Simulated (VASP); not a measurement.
# Sr: single point with PBEsol

Crystal: Sr.

```
Sr
1.0
     3.96520    0.00000    0.00000
    -1.98260    3.43396    0.00000
     0.00000    0.00000    7.05000
Sr
2
Cartesian
  0.0000 2.2893 1.7625
  1.9826 1.1447 5.2875
```

This cell differs from its parent crystal: strain -0.080 along x and y, +0.000 along z.

```
Program             : VASP 6.6.1
Task                : single point
Functional          : PBEsol
Potentials or basis : VASP PAW PBE potentials, release 64 (Sr_sv)
Cutoff              : 520 eV
k mesh              : 12 × 12 × 8
Occupations         : gaussian, width 0.15 eV
Spin                : no spin polarisation
```

```
Pressure               : 1.3 GPa
Band gap on the k mesh : zero (bands 10 and 11 overlap by 0.39 eV)
```

Stress tensor (GPa, compression positive):
```
 2.07  0.00  0.00
 0.00  2.07  0.00
 0.00  0.00 -0.39
```

Levels at points of the mesh, in eV from the Fermi level:
```tsv
k point	band 8	band 9	band 10	band 11	band 12	band 13
(0.00, 0.00, 0.00)	-18.11	-3.83	-1.43	-0.02	1.98	2.57
(0.50, 0.00, 0.00)	-18.17	-1.00	-0.44	-0.08	0.39	1.30
(0.00, 0.00, 0.50)	-18.12	-2.89	-2.89	1.05	1.05	2.61
(0.50, 0.00, 0.50)	-18.19	-0.85	-0.85	0.44	0.44	1.36
```

It took 4.5 min on 1 thread of Intel Xeon 8259CL, with other jobs on the host, peak memory 0.3 GiB.

Caveat: the cell differs from its parent crystal (strain -0.080 along x and y, +0.000 along z); the PAW data sets were made with another functional, which shifts forces and pressure a little.
